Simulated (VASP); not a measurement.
# BaO (I4/mmm) in VASP: a series of runs

BaO is run at these levels: LDA; tasks: electric field gradients.

All numbers are computed with VASP 6.6.1; they aren't measurements. Logs are shortened: lines on timing, memory, paths and dates and some standing lists are left out, and cuts for length are marked.

## Step 1: The cell of the first run

The structure is tetragonal, space group I4/mmm (No. 139). The conventional cell has a = 3.889 Å, b = 3.889 Å, c = 5.555 Å, α = 90.00°, β = 90.00°, γ = 90.00°. Within 3.6 Å of Ba (site symmetry 4/mmm) lie 6 O at 2.75 to 2.78 Å. Within 3.6 Å of O (site symmetry 4/mmm) lie 6 Ba at 2.75 to 2.78 Å.

## Step 2: Electric field gradients, LDA (zz strain of +1 %)

Input file INCAR:

```
SYSTEM = BaO
PREC = Accurate
ENCUT = 520
EDIFF = 1E-8
ISMEAR = -1
SIGMA = 0.02
LREAL = .FALSE.
LASPH = .TRUE.
NELM = 120
ALGO = Normal
ISIF = 2
LWAVE = .FALSE.
LCHARG = .FALSE.
LEFG = .TRUE.
NBANDS = 15
GGA_COMPAT = .FALSE.
```

Input file KPOINTS:

```
Automatic mesh
0
G
  8 8 8
  0 0 0
```

Input file POSCAR:

```
BaO
1.0
    0.0000000000      2.7500000000      2.7775000000
    2.7500000000      0.0000000000      2.7775000000
    2.7500000000      2.7500000000      0.0000000000
Ba O
1 1
Direct
    0.0000000000      0.0000000000      0.0000000000
    0.5000000000      0.5000000000      0.5000000000
```

Potentials or basis: VASP PAW LDA potentials, release 64 (Ba_sv, O).

Launch:

```
$ cat potpaw_LDA.64/Ba_sv/POTCAR potpaw_LDA.64/O/POTCAR > POTCAR
$ mpirun -np 1 vasp_std > vasp.out
```

OUTCAR:

```text
SYSTEM = BaO
   PREC = Accurate
   ENCUT = 520
   EDIFF = 1E-8
   ISMEAR = -1
   LREAL = .FALSE.
   LASPH = .TRUE.
   NELM = 120
   ISIF = 2

 ion  position               nearest neighbor table
   1  0.000  0.000  0.000-   2 2.75   2 2.75   2 2.75   2 2.75   2 2.78   2 2.78
   2  0.500  0.500  0.500-   1 2.75   1 2.75   1 2.75   1 2.75   1 2.78   1 2.78

  LATTYP: Found a body centered tetragonal cell.
 ALAT       =     3.8890872965
 C/A-ratio  =     1.4283556980

  Lattice vectors:

 A1 = (  -2.7500000000,   0.0000000000,   2.7775000000)
 A2 = (   2.7500000000,   0.0000000000,   2.7775000000)
 A3 = (   0.0000000000,   2.7500000000,  -2.7775000000)

Analysis of symmetry for initial positions (statically):
=====================================================================
 Subroutine PRICEL returns:
 Original cell was already a primitive cell.

 Routine SETGRP: Setting up the symmetry group for a
 body centered tetragonal supercell.

 Subroutine GETGRP returns: Found 16 space group operations
 (whereof 16 operations were pure point group operations)
 out of a pool of 16 trial point group operations.

The static configuration has the point symmetry D_4h.

Analysis of symmetry for dynamics (positions and initial velocities):
=====================================================================
 Subroutine PRICEL returns:
 Original cell was already a primitive cell.

 Routine SETGRP: Setting up the symmetry group for a
 body centered tetragonal supercell.

 Subroutine GETGRP returns: Found 16 space group operations
 (whereof 16 operations were pure point group operations)
 out of a pool of 16 trial point group operations.

The dynamic configuration has the point symmetry D_4h.

 Subroutine INISYM returns: Found 16 space group operations
 (whereof 16 operations are pure point group operations),
 and found     1 'primitive' translations

----------------------------------------------------------------------------------------

                                     Primitive cell

  volume of cell :      42.0097

  direct lattice vectors                    reciprocal lattice vectors
     0.000000000  2.750000000  2.777500000    -0.181818182  0.181818182  0.180018002
     2.750000000  0.000000000  2.777500000     0.181818182 -0.181818182  0.180018002
     2.750000000  2.750000000  0.000000000     0.181818182  0.181818182 -0.180018002

  length of vectors
     3.908581104  3.908581104  3.889087297     0.313882436  0.313882436  0.313882436

  position of ions in fractional coordinates (direct lattice)
     0.000000000  0.000000000  0.000000000
     0.500000000  0.500000000  0.500000000

  ion indices of the primitive-cell ions
   primitive index   ion index
                 1           1
                 2           2

----------------------------------------------------------------------------------------

 KPOINTS: Automatic mesh

Automatic generation of k-mesh.
 Grid dimensions read from file:
 generate k-points for:    8    8    8

 Generating k-lattice:

  Cartesian coordinates                     Fractional coordinates (reciprocal lattice)
    -0.022727273  0.022727273  0.022502250     0.125000000 -0.000000000  0.000000000
     0.022727273 -0.022727273  0.022502250    -0.000000000  0.125000000  0.000000000
     0.022727273  0.022727273 -0.022502250     0.000000000  0.000000000  0.125000000

  Length of vectors
     0.039235304  0.039235304  0.039235304

  Shift w.r.t. Gamma in fractional coordinates (k-lattice)
     0.000000000  0.000000000  0.000000000

 Subroutine IBZKPT returns following result:
 ===========================================

 Found     59 irreducible k-points:

 Following reciprocal coordinates:
            Coordinates               Weight
  0.000000  0.000000  0.000000      1.000000
  0.125000  0.000000  0.000000      8.000000
  0.250000  0.000000  0.000000      8.000000
  0.375000  0.000000  0.000000      8.000000
  0.500000  0.000000  0.000000      4.000000
  0.125000  0.125000  0.000000      2.000000
[... 16 lines left out ...]
  0.250000  0.000000  0.125000     16.000000
  0.375000  0.000000  0.125000     16.000000
 [... further k-points ...]
   k-points           NKPTS =     59   k-points in BZ     NKDIM =     59   number of bands    NBANDS=     15
   number of dos      NEDOS =    301   number of ions     NIONS =      2
   total plane-waves  NPLWV =  27000
   dimension x,y,z NGX =    30 NGY =   30 NGZ =   30
   dimension x,y,z NGXF=    60 NGYF=   60 NGZF=   60
   ions per type =               1   1
   NGX,Y,Z   is equivalent  to a cutoff of  12.76, 12.76, 12.82 a.u.
   NGXF,Y,Z  is equivalent  to a cutoff of  25.52, 25.52, 25.65 a.u.
 SYSTEM =  BaO
   PREC   = accura    normal or accurate (medium, high low for compatibility)
   ISTART =      0    job   : 0-new  1-cont  2-samecut
   ICHARG =      2    charge: 1-file 2-atom 10-const
   ISPIN  =      1    spin polarized calculation?
   LNONCOLLINEAR =      F non collinear calculations
   LSORBIT =      F    spin-orbit coupling
   LASPH  =      T    aspherical Exc in radial PAW
   ENCUT  =  520.0 eV  38.22 Ry    6.18 a.u.   7.27  7.27  7.23*2*pi/ulx,y,z
   NELM   =    120;   NELMIN=  2; NELMDL= -5     # of ELM steps
   EDIFF  = 0.1E-07   stopping-criterion for ELM
   LREAL  =      F    real-space projection
   EDIFFG = 0.1E-06   stopping-criterion for IOM
   NSW    =      0    number of steps for IOM
   IBRION =     -1    ionic relax: 0-MD 1-quasi-New 2-CG
   NFREE  =      0    steps in history (QN), initial steepest desc. (CG)
   ISIF   =      2    stress and relaxation
   ISYM   =      2    0-nonsym 1-usesym 2-fastsym
   POTIM  = 0.5000    time-step for ionic-motion
   TEBEG  =    0.0;   TEEND  =   0.0 temperature during run
   PSTRESS=    0.0 pullay stress
   NELECT =      16.0000    total number of electrons
   NUPDOWN=      -1.0000    fix difference up-down
   EMIN   =  10.00;   EMAX   =-10.00  energy-range for DOS
   EFERMI =   0.00;   METHOD = LEGACY
   ISMEAR =    -1;   SIGMA  =   0.02  broadening in eV -4-tet -1-fermi 0-gaus
   EFERMI_NEDOS =   21; number of points for ismear=-14 and -15
   IALGO  =     38    algorithm
   IMIX   =      4    mixing-type and parameters
     AMIX     =   0.40;   BMIX     =  1.00
     AMIX_MAG =   1.60;   BMIX_MAG =  1.00
  volume/ion in A,a.u.               =      21.00       141.75
  Fermi-wavevector in a.u.,A,eV,Ry     =   1.186675  2.242490 19.159680  1.408197
  Thomas-Fermi vector in A             =   2.322842
   LORBIT       =      0    0 simple, 1 ext, 2 COOP (PROOUT), +10 PAW based schemes
   GGA     = CA    functional components
   LHFCALC =     F    Hartree Fock is set to
   AEXX    =    0.0000 exact exchange contribution
   IVDW    =     0    specifies the selected vdW correction
   LEPSILON=     F    determine dielectric tensor
   LRPA    =     F    only Hartree local field effects (RPA)
 non-spin polarized calculation
  energy-cutoff  :      520.00
  volume of cell :       42.01
 maximum number of plane-waves:      1148
 NGX is ok and might be reduce to    30
   NGX = 15   NGY = 15   NGZ = 15

 number of electron      15.9999997 magnetization

 Free energy of the ion-electron system (eV)
  ---------------------------------------------------
  ext. energy  EPLUGINS =         0.00000000
  ---------------------------------------------------
  free energy    TOTEN  =       -13.10569392 eV

  energy without entropy =      -13.10569392  energy(sigma->0) =      -13.10569392

 E-fermi :   2.1025     XC(G=0): -10.1205

 val. band max:        1.6368733672   @ k =   0.5000   0.0000   0.5000
 cond. band min:       3.3880999400   @ k =   0.5000   0.0000   0.5000
 fundamental gap:      1.7512265728
 Fermi energy:         2.1025368804

 k-point     1 :       0.0000    0.0000    0.0000
  band No.  band energies     occupation
      1     -24.1356      2.00000
      2     -13.1126      2.00000
      3      -8.6270      2.00000
      4      -8.6253      2.00000
      5      -8.6253      2.00000
      6       1.1877      2.00000
      7       1.2387      2.00000
      8       1.2387      2.00000
      9       4.9838      0.00000
     10       6.1604      0.00000
     11       6.2340      0.00000
     12       6.2340      0.00000
     13       8.4827      0.00000
     14       8.6259      0.00000
     15      11.3026      0.00000
[... 397 lines left out ...]
 k-point    24 :       0.3750    0.0000    0.1250
  band No.  band energies     occupation
      1     -23.9077      2.00000
      2     -13.6923      2.00000
      3      -8.8891      2.00000
      4      -8.8565      2.00000
      5      -8.8180      2.00000
      6      -0.0466      2.00000
      7       0.4130      2.00000
      8       0.5935      2.00000
      9       5.6320      0.00000
     10       7.5341      0.00000
     11       8.5844      0.00000
     12       8.8328      0.00000
     13      10.7150      0.00000
     14      11.1489      0.00000
     15      15.6491      0.00000

 [... further k-points ...]
[... 5 lines left out ...]
  --------------------------------------------------------------------------------------
  -------------------------------------------------------------------------------------
  Total       -0.3500877     -0.3500877     -0.6018367      0.0000000     -0.0000000      0.0000000
  in kB      -13.3517421    -13.3517421    -22.9530182      0.0000000     -0.0000000      0.0000000
  external PRESSURE =     -16.5521674 kB  Pullay stress =       0.0000000 kB

 VOLUME and BASIS-vectors are now :
 -----------------------------------------------------------------------------
  energy-cutoff  :      520.00
  volume of cell :       42.01
      direct lattice vectors                 reciprocal lattice vectors
     0.000000000  2.750000000  2.777500000    -0.181818182  0.181818182  0.180018002
     2.750000000  0.000000000  2.777500000     0.181818182 -0.181818182  0.180018002
     2.750000000  2.750000000  0.000000000     0.181818182  0.181818182 -0.180018002

 POSITION                                       TOTAL-FORCE (eV/Angst)
 -----------------------------------------------------------------------------------
      0.00000      0.00000      0.00000         0.000000      0.000000     -0.000000
      2.75000      2.75000      2.77750         0.000000      0.000000      0.000000
 -----------------------------------------------------------------------------------
    total drift:                                0.000000      0.000000      0.000000

  FREE ENERGIE OF THE ION-ELECTRON SYSTEM (eV)
  ---------------------------------------------------
  free  energy   TOTEN  =       -13.1056939202 eV

  energy  without entropy=      -13.1056939202  energy(sigma->0) =      -13.10569392

 Electric field gradients (V/A^2)
---------------------------------------------------------------------
 ion       V_xx      V_yy      V_zz      V_xy      V_xz      V_yz
---------------------------------------------------------------------
   1      -8.232    -8.232    16.464    -0.000    -0.000    -0.000
   2      -1.991    -1.991     3.983    -0.001    -0.000    -0.000
---------------------------------------------------------------------

 Electric field gradients after diagonalization (V/A^2)
 (convention: |V_zz| > |V_xx| > |V_yy|)
----------------------------------------------------------------------
 ion       V_xx      V_yy      V_zz     asymmetry (V_yy - V_xx)/ V_zz
----------------------------------------------------------------------
   1      -8.232    -8.232    16.464       0.000
   2      -1.992    -1.991     3.983       0.000
----------------------------------------------------------------------

           NMR quadrupolar parameters

 Cq : quadrupolar parameter    Cq=e*Q*V_zz/h
 eta: asymmetry parameters     (V_yy - V_xx)/ V_zz
 Q  : nuclear electric quadrupole moment in mb (millibarn)
----------------------------------------------------------------------
 ion       Cq(MHz)       eta       Q (mb)
----------------------------------------------------------------------
   1       0.040       0.000       1.000
   2       0.010       0.000       1.000
----------------------------------------------------------------------
```

Run time: 30 s. Hardware: 1 thread of Intel Xeon Platinum 8559C (Emerald Rapids), shared host; peak memory 0.17 GiB.

Results:

* Free energy: -13.1057 eV
* Pressure: -1.7 GPa
* Band gap on the k mesh: 1.75 eV, direct

Electric field gradients, principal values (V/Å²):
| atom | least | middle | greatest (by size) |
| --- | --- | --- | --- |
| 1 Ba | -8.232 | -8.232 | 16.464 |
| 2 O | -1.991 | -1.992 | 3.983 |

Caveat: the cell differs from its parent crystal (zz strain of +1 %); without QUAD_EFG the Cq values of the log hold for a quadrupole moment of 1 mb, not for the nuclei; spin-orbit coupling is left out, which moves the levels of the heavy elements.

[end of part 1 of 3]
